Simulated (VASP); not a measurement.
# Si3Sn2 (P-3m1) in VASP: further runs

Si3Sn2 is run at these levels: revPBE, PBE; tasks: single point.

Program: VASP 6.6.1. These are calculated values, not measurements. Logs are shortened: lines on timing, memory, paths and dates and some standing lists are left out, and cuts for length are marked.

### Step 1. The cell of the first run

Symmetry: P-3m1, No. 164, trigonal system. The conventional cell has a = 3.902 Å, b = 3.902 Å, c = 17.805 Å, α = 90.00°, β = 90.00°, γ = 120.00°. Si (site symmetry 3m) has 7 Si at 2.38 to 2.95 Å within 3.1 Å. Si (site symmetry 3m) has 4 Si at 2.38 to 2.66 Å within 3.1 Å. Si (site symmetry 3m) has 6 Sn at 2.78 Å within 3.7 Å. Within 3.7 Å of Sn (site symmetry 3m) lie 3 Si at 2.78 Å and 4 Sn at 3.26 to 3.48 Å. Within 3.7 Å of Sn (site symmetry 3m) lie 7 Si at 2.78 to 3.44 Å and 1 Sn at 3.26 Å.

### Step 2. Single point, revPBE

INCAR

```
SYSTEM = Si3Sn2
PREC     = Accurate       ! precision mode
ENCUT    = 500            ! plane-wave cutoff, eV
EDIFF    = 1E-6           ! SCF threshold, eV
ISMEAR   = 0              ! smearing method
SIGMA    = 0.1            ! smearing width, eV
LREAL    = .FALSE.        ! projectors in reciprocal space
LASPH    = .TRUE.         ! aspherical terms in the spheres
NELM     = 120            ! most SCF steps
ALGO     = Normal         ! electronic algorithm
ISIF     = 2              ! what is computed and relaxed
LWAVE    = .FALSE.        ! write WAVECAR
LCHARG   = .FALSE.        ! write CHGCAR
GGA      = RE             ! functional
NBANDS   = 51             ! bands
GGA_COMPAT= .FALSE.
```

KPOINTS

```
regular mesh
0
G
  12 12 2
  0 0 0
```

POSCAR

```
Si3Sn2
1.0
    3.9023811695      0.0000000000      0.0000000000
   -1.9511905847      3.3795612280      0.0000000000
    0.0000000000      0.0000000000     17.8047504304
Si Sn
6 4
Direct
    0.3333333333      0.6666666667      0.4466456029
    0.3333333333      0.6666666667      0.5959805735
    0.3333333333      0.6666666667      0.8341323933
    0.6666666667      0.3333333333      0.1658676067
    0.6666666667      0.3333333333      0.4040194265
    0.6666666667      0.3333333333      0.5533543971
    0.3333333333      0.6666666667      0.0744642822
    0.3333333333      0.6666666667      0.2577032045
    0.6666666667      0.3333333333      0.7422967955
    0.6666666667      0.3333333333      0.9255357178
```

Potentials or basis: VASP PAW PBE potentials, release 64 (Si, Sn_d).

Run with:

```
$ cat potpaw_PBE.64/Si/POTCAR potpaw_PBE.64/Sn_d/POTCAR > POTCAR
$ mpirun -np 1 vasp_std > vasp.out
```

OUTCAR:

```text
SYSTEM = Si3Sn2
   PREC = Accurate
   ENCUT = 500
   EDIFF = 1E-6
   ISMEAR = 0
   LREAL = .FALSE.
   LASPH = .TRUE.
   NELM = 120
   ISIF = 2
   GGA = RE

 ion  position               nearest neighbor table
   1  0.333  0.667  0.447-   5 2.38   5 2.38   5 2.38   2 2.66   6 2.95   6 2.95   6 2.95   8 3.36

   2  0.333  0.667  0.596-   6 2.38   6 2.38   6 2.38   1 2.66   9 3.44   9 3.44   9 3.44
   3  0.333  0.667  0.834-  10 2.78  10 2.78  10 2.78   9 2.78   9 2.78   9 2.78
   4  0.667  0.333  0.166-   7 2.78   7 2.78   7 2.78   8 2.78   8 2.78   8 2.78
   5  0.667  0.333  0.404-   1 2.38   1 2.38   1 2.38   6 2.66   8 3.44   8 3.44   8 3.44
   6  0.667  0.333  0.553-   2 2.38   2 2.38   2 2.38   5 2.66   1 2.95   1 2.95   1 2.95   9 3.36

   7  0.333  0.667  0.074-   4 2.78   4 2.78   4 2.78   8 3.26  10 3.48  10 3.48  10 3.48
   8  0.333  0.667  0.258-   4 2.78   4 2.78   4 2.78   7 3.26   1 3.36   5 3.44   5 3.44   5 3.44

   9  0.667  0.333  0.742-   3 2.78   3 2.78   3 2.78  10 3.26   6 3.36   2 3.44   2 3.44   2 3.44

  10  0.667  0.333  0.926-   3 2.78   3 2.78   3 2.78   9 3.26   7 3.48   7 3.48   7 3.48

  LATTYP: Found a hexagonal cell.
 ALAT       =     3.9023811695
 C/A-ratio  =     4.5625349388

  Lattice vectors:

 A1 = (   3.9023811695,   0.0000000000,   0.0000000000)
 A2 = (  -1.9511905847,   3.3795612280,   0.0000000000)
 A3 = (   0.0000000000,   0.0000000000,  17.8047504304)

Analysis of symmetry for initial positions (statically):
=====================================================================
 Subroutine PRICEL returns:
 Original cell was already a primitive cell.

 Routine SETGRP: Setting up the symmetry group for a
 hexagonal supercell.

 Subroutine GETGRP returns: Found 12 space group operations
 (whereof 12 operations were pure point group operations)
 out of a pool of 24 trial point group operations.

The static configuration has the point symmetry D_3d.

Analysis of symmetry for dynamics (positions and initial velocities):
=====================================================================
 Subroutine PRICEL returns:
 Original cell was already a primitive cell.

 Routine SETGRP: Setting up the symmetry group for a
 hexagonal supercell.

 Subroutine GETGRP returns: Found 12 space group operations
 (whereof 12 operations were pure point group operations)
 out of a pool of 24 trial point group operations.

The dynamic configuration has the point symmetry D_3d.

 Subroutine INISYM returns: Found 12 space group operations
 (whereof 12 operations are pure point group operations),
 and found     1 'primitive' translations

[... 117 lines left out ...]
   ISYM   =      2    0-nonsym 1-usesym 2-fastsym
   POTIM  = 0.5000    time-step for ionic-motion
   TEBEG  =    0.0;   TEEND  =   0.0 temperature during run
   PSTRESS=    0.0 pullay stress
   NELECT =      80.0000    total number of electrons
   NUPDOWN=      -1.0000    fix difference up-down
   EMIN   =  10.00;   EMAX   =-10.00  energy-range for DOS
   EFERMI =   0.00;   METHOD = LEGACY
   ISMEAR =     0;   SIGMA  =   0.10  broadening in eV -4-tet -1-fermi 0-gaus
   EFERMI_NEDOS =   21; number of points for ismear=-14 and -15
   IALGO  =     38    algorithm
   IMIX   =      4    mixing-type and parameters
     AMIX     =   0.40;   BMIX     =  1.00
     AMIX_MAG =   1.60;   BMIX_MAG =  1.00
  volume/ion in A,a.u.               =      23.48       158.46
  Fermi-wavevector in a.u.,A,eV,Ry     =   1.143395  2.160703 17.787598  1.307352
  Thomas-Fermi vector in A             =   2.280090
   LORBIT       =      0    0 simple, 1 ext, 2 COOP (PROOUT), +10 PAW based schemes
   GGA     = RE    functional components
   LHFCALC =     F    Hartree Fock is set to
   AEXX    =    0.0000 exact exchange contribution
   IVDW    =     0    specifies the selected vdW correction
   LEPSILON=     F    determine dielectric tensor
   LRPA    =     F    only Hartree local field effects (RPA)
 non-spin polarized calculation
 Gauss-broadening in eV      SIGMA  =   0.10
  energy-cutoff  :      500.00
  volume of cell :      234.82
 maximum number of plane-waves:      6036
   NGX = 15   NGY = 15   NGZ = 65

 number of electron      80.0000005 magnetization

 Free energy of the ion-electron system (eV)
  ---------------------------------------------------
  ext. energy  EPLUGINS =         0.00000000
  ---------------------------------------------------
  free energy    TOTEN  =       -42.27092982 eV

  energy without entropy =      -42.25657383  energy(sigma->0) =      -42.26375182

 E-fermi :   6.7617     XC(G=0):  -9.7176

 val. band max:        6.7555304728   @ k =   0.4167   0.0833   0.0000
 cond. band min:       6.7754274231   @ k =   0.4167   0.0833   0.5000
 fundamental gap:      0.0198969503
 Fermi energy:         6.7616684380

 k-point     1 :       0.0000    0.0000    0.0000
  band No.  band energies     occupation
      1     -14.6605      2.00000
      2     -14.6546      2.00000
      3     -14.6318      2.00000
      4     -14.6318      2.00000
      5     -14.6312      2.00000
      6     -14.6312      2.00000
[... 1285 lines left out ...]
     50      10.5205      0.00000
     51      10.8608      0.00000

 [... further k-points ...]
[... 5 lines left out ...]
  --------------------------------------------------------------------------------------
  -------------------------------------------------------------------------------------
  Total        1.2429155      1.2429155      1.3301032      0.0000000     -0.0000000      0.0000000
  in kB        8.4805946      8.4805946      9.0754890      0.0000000     -0.0000000      0.0000000
  external PRESSURE =       8.6788927 kB  Pullay stress =       0.0000000 kB

 VOLUME and BASIS-vectors are now :
 -----------------------------------------------------------------------------
  energy-cutoff  :      500.00
  volume of cell :      234.82
      direct lattice vectors                 reciprocal lattice vectors
     3.902381169  0.000000000  0.000000000     0.256253799  0.147948200  0.000000000
    -1.951190585  3.379561228  0.000000000     0.000000000  0.295896400  0.000000000
     0.000000000  0.000000000 17.804750430     0.000000000  0.000000000  0.056164786

 POSITION                                       TOTAL-FORCE (eV/Angst)
 -----------------------------------------------------------------------------------
     -0.00000      2.25304      7.95241         0.000000      0.000000      0.010733
     -0.00000      2.25304     10.61129         0.000000      0.000000      0.010566
     -0.00000      2.25304     14.85152        -0.000000      0.000000     -0.002088
      1.95119      1.12652      2.95323        -0.000000      0.000000      0.002088
      1.95119      1.12652      7.19347         0.000000      0.000000     -0.010566
      1.95119      1.12652      9.85234        -0.000000     -0.000000     -0.010733
     -0.00000      2.25304      1.32582         0.000000     -0.000000     -0.036858
     -0.00000      2.25304      4.58834         0.000000     -0.000000      0.040640
      1.95119      1.12652     13.21641        -0.000000      0.000000     -0.040640
      1.95119      1.12652     16.47893        -0.000000      0.000000      0.036858
 -----------------------------------------------------------------------------------
    total drift:                                0.000000     -0.000000      0.000000

  FREE ENERGIE OF THE ION-ELECTRON SYSTEM (eV)
  ---------------------------------------------------
  free  energy   TOTEN  =       -42.2709298166 eV

  energy  without entropy=      -42.2565738275  energy(sigma->0) =      -42.26375182
```

Wall time 11 min (1 thread of Oxide Virtual Turin-like, shared host); peak memory 0.48 GiB.

What came out:

```yaml
Free_energy: -42.2709 eV
Pressure: 0.9 GPa
Largest_force: 0.041 eV/Å
Band_gap_on_the_k_mesh: zero (bands 40 and 41 overlap by 2.95 eV)
```

Forces on the atoms (eV/Å):
```
Si   0.000  0.000  0.011
Si   0.000  0.000  0.011
Si   0.000  0.000 -0.002
Si   0.000  0.000  0.002
Si   0.000  0.000 -0.011
Si   0.000  0.000 -0.011
Sn   0.000  0.000 -0.037
Sn   0.000  0.000  0.041
Sn   0.000  0.000 -0.041
Sn   0.000  0.000  0.037
```

Caveat: the PAW data sets were made with another functional, which shifts forces and pressure a little; spin-orbit coupling is left out, which moves the levels of the heavy elements.

### Step 3. Single point, PBE

INCAR

```
SYSTEM = Si3Sn2
ALGO     = Normal         ! electronic algorithm
EDIFF    = 1E-6           ! SCF threshold, eV
ENCUT    = 500            ! plane-wave cutoff, eV
GGA      = PE             ! functional
GGA_COMPAT= .FALSE.      
ISIF     = 2              ! what is computed and relaxed
ISMEAR   = 0              ! smearing method
LASPH    = .TRUE.         ! aspherical terms in the spheres
LCHARG   = .FALSE.        ! write CHGCAR
LREAL    = .FALSE.        ! projectors in reciprocal space
LWAVE    = .FALSE.        ! write WAVECAR
NBANDS   = 51             ! bands
NELM     = 120            ! most SCF steps
PREC     = Accurate       ! precision mode
SIGMA    = 0.1            ! smearing width, eV
```

KPOINTS

```
k-points
0
G
  12 12 2
  0 0 0
```

POSCAR is that of step 2.

Potentials or basis: VASP PAW PBE potentials, release 64 (Si, Sn_d).

Run with:

```
$ cat potpaw_PBE.64/Si/POTCAR potpaw_PBE.64/Sn_d/POTCAR > POTCAR
$ mpirun -np 1 vasp_std > vasp.out
```

Run time: 10 min. Hardware: 1 thread of Oxide Virtual Turin-like, shared host; peak memory 0.48 GiB.

It converged, with:

- Free energy: -44.7962 eV
- Pressure: -0.1 GPa
- Largest force: 0.008 eV/Å
- Band gap on the k mesh: zero (bands 40 and 41 overlap by 2.95 eV)

Forces on the atoms (eV/Å):
```
Si   0.000  0.000 -0.008
Si   0.000  0.000 -0.002
Si   0.000  0.000 -0.002
Si   0.000  0.000  0.002
Si   0.000  0.000  0.002
Si   0.000  0.000  0.008
Sn   0.000  0.000 -0.007
Sn   0.000  0.000  0.003
Sn   0.000  0.000 -0.003
Sn   0.000  0.000  0.007
```

Levels at points of the mesh, in eV from the Fermi level:
```
           k point  band 36  band 37  band 38  band 39  band 40  band 41  band 42  band 43  band 44  band 45
(0.00, 0.00, 0.00)     0.13     0.34     0.34     0.50     0.50     1.57     1.91     1.91     2.18     2.69
(0.50, 0.00, 0.00)    -1.89    -1.51    -1.48    -1.22    -1.18    -0.60     0.46     0.85     1.31     1.34
(0.00, 0.00, 0.50)     0.37     0.37     0.47     0.47     1.31     1.44     1.82     1.91     1.91     2.81
(0.50, 0.00, 0.50)    -1.91    -1.48    -1.42    -1.30    -0.84    -0.57     0.14     0.85     1.34     1.47
```

Caveat: spin-orbit coupling is left out, which moves the levels of the heavy elements.
